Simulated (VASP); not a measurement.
Set up this calculation in VASP 6.6.1, as the native input.

```
Task                   : single point
Functional             : PBEsol
Potentials or basis    : VASP PAW PBE potentials, release 64 (Au)
Cutoff                 : 520 eV
k mesh                 : 14 × 14 × 1
Occupations            : fermi-dirac, width 0.1 eV
Spin                   : no spin polarisation
Dipole correction      : yes
Further INCAR settings : ALGO = Normal; EDIFF = 1e-07; NBANDS = 36
```

The structure of Au lies in POSCAR:

```
Au
1.0
    2.8875034118      0.0000000000      0.0000000000
   -1.4437517059      2.5006513081      0.0000000000
    0.0000000000      0.0000000000     25.4305000000
Au
5
Direct
    0.8333333333      0.1666666667      0.3149031135
    0.1666666667      0.8333333333      0.4080598127
    0.5000000000      0.5000000000      0.5000000000
    0.8333333333      0.1666666667      0.5919401874
    0.1666666667      0.8333333333      0.6850968864
```

These files were run (other wordings do the same):

INCAR

```
  ALGO = Normal
  DIPOL = 0.5 0.5 0.500
  EDIFF = 1E-7
  ENCUT = 520
  GGA = PS
  IDIPOL = 3
  ISIF = 2
  ISMEAR = -1
  LASPH = T
  LCHARG = F
  LDIPOL = T
  LREAL = F
  LWAVE = F
  NBANDS = 36
  NELM = 100
  PREC = Accurate
  SIGMA = 0.1
```

KPOINTS

```
k-points
0
Gamma
  14 14 1
```

Potentials or basis: VASP PAW PBE potentials, release 64 (Au).

Command:

```console
$ cat potpaw_PBE.64/Au/POTCAR > POTCAR
$ mpirun -np 1 vasp_std > vasp.out
```

Results of the run:

```yaml
Largest_force: 0.008 eV/Å
Band_gap_on_the_k_mesh: zero (an odd number of electrons rules out a gap without spin polarisation)
```

Caveat: the PAW data sets were made with another functional, which shifts forces and pressure a little; spin-orbit coupling is left out, which moves the levels of the heavy elements.

Run time: 2.9 min on 1 thread of Intel(R) Xeon(R) Platinum 8259CL CPU @ 2.50GHz (Skylake/Cascade Lake), with other jobs on the host, peak memory 0.37 GiB.
